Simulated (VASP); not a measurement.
# CoO (F-43m) in VASP: further runs

The runs below take CoO through single point, with PBE.

All numbers are computed with VASP 6.6.1; they aren't measurements. Logs are shortened: lines on timing, memory, paths and dates and some standing lists are left out, and cuts for length are marked.

## 1. The cell of the first run

It takes space group F-43m (No. 216, cubic). Conventional cell: a = 4.362 Å, b = 4.362 Å, c = 4.362 Å, α = 90.00°, β = 90.00°, γ = 90.00°. Within 2.5 Å of Co (site symmetry -43m) lie 4 O at 1.89 Å. O (site symmetry -43m) has 4 Co at 1.89 Å within 2.5 Å.

## 2. Single point, PBE

Input file INCAR:

```
SYSTEM = CoO
PREC     = Accurate       ! precision mode
ENCUT    = 520            ! plane-wave cutoff, eV
EDIFF    = 1E-6           ! SCF threshold, eV
ISMEAR   = 0              ! smearing method
SIGMA    = 0.1            ! smearing width, eV
LREAL    = .FALSE.        ! projectors in reciprocal space
LASPH    = .TRUE.         ! aspherical terms in the spheres
NELM     = 60             ! most SCF steps
ALGO     = Normal         ! electronic algorithm
ISIF     = 2              ! what is computed and relaxed
LWAVE    = .FALSE.        ! write WAVECAR
LCHARG   = .TRUE.         ! write CHGCAR
GGA      = PE             ! functional
LELF     = .TRUE.         ! ELF
LVHAR    = .TRUE.       
NBANDS   = 14             ! bands
```

Input file KPOINTS:

```
regular mesh
0
G
  16 16 16
  0 0 0
```

Input file POSCAR:

```
CoO
1.0
    0.0000000000      2.1812499060      2.1812499060
    2.1812499060      0.0000000000      2.1812499060
    2.1812499060      2.1812499060      0.0000000000
Co O
1 1
Direct
    0.0000000000      0.0000000000      0.0000000000
    0.2500000000      0.2500000000      0.2500000000
```

Potentials or basis: VASP PAW PBE potentials, release 64 (Co, O).

On the command line:

```bash
cat potpaw_PBE.64/Co/POTCAR potpaw_PBE.64/O/POTCAR > POTCAR
mpirun -np 1 vasp_std > vasp.out
```

OUTCAR:

```text
SYSTEM = CoO
   PREC = Accurate
   ENCUT = 520
   EDIFF = 1E-6
   ISMEAR = 0
   LREAL = .FALSE.
   LASPH = .TRUE.
   NELM = 60
   ISIF = 2
   GGA = PE

 ion  position               nearest neighbor table
   1  0.000  0.000  0.000-   2 1.89   2 1.89   2 1.89   2 1.89
   2  0.250  0.250  0.250-   1 1.89   1 1.89   1 1.89   1 1.89

  LATTYP: Found a face centered cubic cell.
 ALAT       =     4.3624998120

  Lattice vectors:

 A1 = (   0.0000000000,   2.1812499060,   2.1812499060)
 A2 = (   2.1812499060,   0.0000000000,   2.1812499060)
 A3 = (   2.1812499060,   2.1812499060,   0.0000000000)

Analysis of symmetry for initial positions (statically):
=====================================================================
 Subroutine PRICEL returns:
 Original cell was already a primitive cell.

 Routine SETGRP: Setting up the symmetry group for a
 face centered cubic supercell.

 Subroutine GETGRP returns: Found 24 space group operations
 (whereof 24 operations were pure point group operations)
 out of a pool of 48 trial point group operations.

The static configuration has the point symmetry T_d .

Analysis of symmetry for dynamics (positions and initial velocities):
=====================================================================
 Subroutine PRICEL returns:
 Original cell was already a primitive cell.

 Routine SETGRP: Setting up the symmetry group for a
 face centered cubic supercell.

 Subroutine GETGRP returns: Found 24 space group operations
 (whereof 24 operations were pure point group operations)
 out of a pool of 48 trial point group operations.

The dynamic configuration has the point symmetry T_d .

 Subroutine INISYM returns: Found 24 space group operations
 (whereof 24 operations are pure point group operations),
 and found     1 'primitive' translations

----------------------------------------------------------------------------------------

                                     Primitive cell

  volume of cell :      20.7561

  direct lattice vectors                    reciprocal lattice vectors
     0.000000000  2.181249906  2.181249906    -0.229226371  0.229226371  0.229226371
     2.181249906  0.000000000  2.181249906     0.229226371 -0.229226371  0.229226371
     2.181249906  2.181249906  0.000000000     0.229226371  0.229226371 -0.229226371

  length of vectors
     3.084753200  3.084753200  3.084753200     0.397031721  0.397031721  0.397031721

  position of ions in fractional coordinates (direct lattice)
     0.000000000  0.000000000  0.000000000
     0.250000000  0.250000000  0.250000000

  ion indices of the primitive-cell ions
   primitive index   ion index
                 1           1
                 2           2

----------------------------------------------------------------------------------------

 KPOINTS: regular mesh

Automatic generation of k-mesh.
 Grid dimensions read from file:
 generate k-points for:   16   16   16

 Generating k-lattice:

  Cartesian coordinates                     Fractional coordinates (reciprocal lattice)
    -0.014326648  0.014326648  0.014326648     0.062500000  0.000000000  0.000000000
     0.014326648 -0.014326648  0.014326648     0.000000000  0.062500000  0.000000000
     0.014326648  0.014326648 -0.014326648     0.000000000  0.000000000  0.062500000

  Length of vectors
     0.024814483  0.024814483  0.024814483

  Shift w.r.t. Gamma in fractional coordinates (k-lattice)
     0.000000000  0.000000000  0.000000000

 Subroutine IBZKPT returns following result:
 ===========================================

 Found    145 irreducible k-points:

 Following reciprocal coordinates:
            Coordinates               Weight
  0.000000  0.000000  0.000000      1.000000
  0.062500  0.000000  0.000000      8.000000
  0.125000  0.000000  0.000000      8.000000
  0.187500  0.000000  0.000000      8.000000
  0.250000  0.000000  0.000000      8.000000
  0.312500  0.000000  0.000000      8.000000
[... 16 lines left out ...]
 -0.125000  0.062500  0.000000     24.000000
 -0.062500  0.062500  0.000000     12.000000
 [... further k-points ...]
   k-points           NKPTS =    145   k-points in BZ     NKDIM =    145   number of bands    NBANDS=     14
   number of dos      NEDOS =    301   number of ions     NIONS =      2
   total plane-waves  NPLWV =  13824
   dimension x,y,z NGX =    24 NGY =   24 NGZ =   24
   dimension x,y,z NGXF=    48 NGYF=   48 NGZF=   48
   ions per type =               1   1
   NGX,Y,Z   is equivalent  to a cutoff of  12.93, 12.93, 12.93 a.u.
   NGXF,Y,Z  is equivalent  to a cutoff of  25.87, 25.87, 25.87 a.u.
 SYSTEM =  CoO
   PREC   = accura    normal or accurate (medium, high low for compatibility)
   ISTART =      0    job   : 0-new  1-cont  2-samecut
   ICHARG =      2    charge: 1-file 2-atom 10-const
   ISPIN  =      1    spin polarized calculation?
   LNONCOLLINEAR =      F non collinear calculations
   LSORBIT =      F    spin-orbit coupling
   LASPH  =      T    aspherical Exc in radial PAW
   ENCUT  =  520.0 eV  38.22 Ry    6.18 a.u.   5.74  5.74  5.74*2*pi/ulx,y,z
   NELM   =     60;   NELMIN=  2; NELMDL= -5     # of ELM steps
   EDIFF  = 0.1E-05   stopping-criterion for ELM
   LREAL  =      F    real-space projection
   EDIFFG = 0.1E-04   stopping-criterion for IOM
   NSW    =      0    number of steps for IOM
   IBRION =     -1    ionic relax: 0-MD 1-quasi-New 2-CG
   NFREE  =      0    steps in history (QN), initial steepest desc. (CG)
   ISIF   =      2    stress and relaxation
   ISYM   =      2    0-nonsym 1-usesym 2-fastsym
   POTIM  = 0.5000    time-step for ionic-motion
   TEBEG  =    0.0;   TEEND  =   0.0 temperature during run
   PSTRESS=    0.0 pullay stress
   NELECT =      15.0000    total number of electrons
   NUPDOWN=      -1.0000    fix difference up-down
   EMIN   =  10.00;   EMAX   =-10.00  energy-range for DOS
   EFERMI =   0.00;   METHOD = LEGACY
   ISMEAR =     0;   SIGMA  =   0.10  broadening in eV -4-tet -1-fermi 0-gaus
   EFERMI_NEDOS =   21; number of points for ismear=-14 and -15
   IALGO  =     38    algorithm
   IMIX   =      4    mixing-type and parameters
     AMIX     =   0.40;   BMIX     =  1.00
     AMIX_MAG =   1.60;   BMIX_MAG =  1.00
  volume/ion in A,a.u.               =      10.38        70.03
  Fermi-wavevector in a.u.,A,eV,Ry     =   1.469117  2.776229 29.365534  2.158306
  Thomas-Fermi vector in A             =   2.584533
   LORBIT       =      0    0 simple, 1 ext, 2 COOP (PROOUT), +10 PAW based schemes
   GGA     = PE    functional components
   LHFCALC =     F    Hartree Fock is set to
   AEXX    =    0.0000 exact exchange contribution
   IVDW    =     0    specifies the selected vdW correction
   LEPSILON=     F    determine dielectric tensor
   LRPA    =     F    only Hartree local field effects (RPA)
 non-spin polarized calculation
 Gauss-broadening in eV      SIGMA  =   0.10
  energy-cutoff  :      520.00
  volume of cell :       20.76
 maximum number of plane-waves:       568
   NGX = 11   NGY = 11   NGZ = 11

 number of electron      14.9999994 magnetization

 Free energy of the ion-electron system (eV)
  ---------------------------------------------------
  ext. energy  EPLUGINS =         0.00000000
  ---------------------------------------------------
  free energy    TOTEN  =       -13.09987364 eV

  energy without entropy =      -13.08581562  energy(sigma->0) =      -13.09284463

 E-fermi :   7.3983     XC(G=0): -11.7942

 val. band max:        7.3972811869   @ k =  -0.1875   0.2500   0.0625
 cond. band min:       7.4029523510   @ k =   0.5000   0.3750   0.0625
 fundamental gap:      0.0056711641
 Fermi energy:         7.3983372989

 k-point     1 :       0.0000    0.0000    0.0000
  band No.  band energies     occupation
      1     -13.7451      2.00000
      2       0.7900      2.00000
      3       0.7900      2.00000
      4       0.7900      2.00000
      5       5.8994      2.00000
      6       5.8994      2.00000
      7       7.6816      0.00006
      8       8.7842      0.00000
      9       8.7842      0.00000
     10       8.7842      0.00000
     11      22.3741      0.00000
     12      22.3741      0.00000
     13      22.3741      0.00000
     14      28.4611      0.00000

 k-point     2 :       0.0625    0.0000    0.0000
  band No.  band energies     occupation
      1     -13.7180      2.00000
      2       0.7083      2.00000
      3       0.8040      2.00000
      4       0.8040      2.00000
      5       5.8892      2.00000
      6       5.8892      2.00000
      7       7.8201      0.00000
      8       8.7433      0.00000
      9       8.7625      0.00000
     10       8.7625      0.00000
     11      21.9005      0.00000
     12      22.4227      0.00000
     13      22.4227      0.00000
     14      27.6832      0.00000

 k-point     3 :       0.1250    0.0000    0.0000
  band No.  band energies     occupation
      1     -13.6404      2.00000
      2       0.4970      2.00000
      3       0.8433      2.00000
      4       0.8433      2.00000
      5       5.8657      2.00000
      6       5.8657      2.00000
      7       8.0102      0.00000
      8       8.6962      0.00000
      9       8.6963      0.00000
     10       8.8187      0.00000
     11      20.7874      0.00000
     12      22.5308      0.00000
     13      22.5308      0.00000
     14      27.1390      0.00000
[... 324 lines left out ...]
 k-point    23 :      -0.1250    0.0625    0.0000
  band No.  band energies     occupation
      1     -13.5832      2.00000
      2       0.3679      2.00000
      3       0.8624      2.00000
      4       0.8734      2.00000
      5       5.7974      2.00000
      6       5.9048      2.00000
      7       8.0255      0.00000
      8       8.4657      0.00000
      9       8.7022      0.00000
     10       9.1046      0.00000
     11      20.3835      0.00000
     12      21.8688      0.00000
     13      22.9563      0.00000
     14      26.5887      0.00000

 k-point    24 :      -0.0625    0.0625    0.0000
  band No.  band energies     occupation
      1     -13.6741      2.00000
      2       0.5874      2.00000
      3       0.8238      2.00000
      4       0.8271      2.00000
      5       5.8453      2.00000
      6       5.9028      2.00000
      7       7.9930      0.00000
      8       8.6281      0.00000
      9       8.7572      0.00000
     10       8.7880      0.00000
     11      21.4275      0.00000
     12      22.0958      0.00000
     13      22.6744      0.00000
     14      27.1173      0.00000

 [... further k-points ...]
[... 5 lines left out ...]
  --------------------------------------------------------------------------------------
  -------------------------------------------------------------------------------------
  Total        0.0308668      0.0308668      0.0308668      0.0000000      0.0000000     -0.0000000
  in kB        2.3826277      2.3826277      2.3826277      0.0000000      0.0000000     -0.0000000
  external PRESSURE =       2.3826277 kB  Pullay stress =       0.0000000 kB

 VOLUME and BASIS-vectors are now :
 -----------------------------------------------------------------------------
  energy-cutoff  :      520.00
  volume of cell :       20.76
      direct lattice vectors                 reciprocal lattice vectors
     0.000000000  2.181249906  2.181249906    -0.229226371  0.229226371  0.229226371
     2.181249906  0.000000000  2.181249906     0.229226371 -0.229226371  0.229226371
     2.181249906  2.181249906  0.000000000     0.229226371  0.229226371 -0.229226371

 POSITION                                       TOTAL-FORCE (eV/Angst)
 -----------------------------------------------------------------------------------
      0.00000      0.00000      0.00000         0.000000      0.000000      0.000000
      1.09062      1.09062      1.09062        -0.000000     -0.000000     -0.000000
 -----------------------------------------------------------------------------------
    total drift:                               -0.000000     -0.000000     -0.000000

  FREE ENERGIE OF THE ION-ELECTRON SYSTEM (eV)
  ---------------------------------------------------
  free  energy   TOTEN  =       -13.0998736420 eV

  energy  without entropy=      -13.0858156216  energy(sigma->0) =      -13.09284463
```

It took 13 s on 1 thread of Intel Xeon 6975P-C (Granite Rapids), shared host; peak memory 0.17 GiB.

Results:

- Free energy: -13.0999 eV
- Pressure: 0.2 GPa

Caveat: an odd number of electrons without spin polarisation forces a metal; a magnetic or distorted state may lie lower; the run has no spin polarisation; semilocal functionals often make such compounds metallic where correlation or magnetic order opens a gap, which also shifts bond lengths. Spin polarisation is off, so any magnetic state and its effect on volume and gap are missing.

## 3. Single point, PBE

This run uses another cell than the first one, of 11.39 Å³/atom, 1.098 times its volume.

Input file INCAR:

```
ALGO     = Normal         # electronic algorithm
EDIFF    = 1E-6           # SCF threshold, eV
ENCUT    = 520            # plane-wave cutoff, eV
GGA      = PE             # functional
ISIF     = 2              # what is computed and relaxed
ISMEAR   = 0              # smearing method
LASPH    = T              # aspherical terms in the spheres
LCHARG   = F              # write CHGCAR
LREAL    = F              # projectors in reciprocal space
LWAVE    = F              # write WAVECAR
NBANDS   = 14             # bands
NELM     = 100            # most SCF steps
PREC     = Accurate       # precision mode
SIGMA    = 0.1            # smearing width, eV
```

Input file KPOINTS:

```
k-points
0
Gamma
  16 16 16
```

Input file POSCAR:

```
CoO
1.0
    0.0000000000      2.2499728228      2.2499728228
    2.2499728228      0.0000000000      2.2499728228
    2.2499728228      2.2499728228      0.0000000000
Co O
1 1
Direct
    0.0000000000      0.0000000000      0.0000000000
    0.2500000000      0.2500000000      0.2500000000
```

Potentials or basis: VASP PAW PBE potentials, release 64 (Co, O).

On the command line:

```bash
cat potpaw_PBE.64/Co/POTCAR potpaw_PBE.64/O/POTCAR > POTCAR
mpirun -np 1 vasp_std > vasp.out
```

Wall time 13 s (1 thread of Intel Xeon 6975P-C (Granite Rapids), shared host); peak memory 0.17 GiB.

The run converged. Its results:

* Free energy: -13.0062 eV
* Pressure: -13.9 GPa

Levels at points of the mesh, in eV from the Fermi level:
```csv
k point,band 4,band 5,band 6,band 7,band 8,band 9,band 10,band 11
"(0.00, 0.00, 0.00)",-5.92,-1.28,-1.28,0.20,1.23,1.23,1.23,14.34
"(0.50, 0.00, 0.00)",-5.65,-1.12,-1.12,-1.12,0.40,0.40,5.80,7.06
"(0.50, 0.50, 0.00)",-5.34,-1.94,-0.92,-0.77,-0.45,-0.45,5.57,10.00
```

Caveat: an odd number of electrons without spin polarisation forces a metal; a magnetic or distorted state may lie lower; the run has no spin polarisation; semilocal functionals often make such compounds metallic where correlation or magnetic order opens a gap, which also shifts bond lengths.
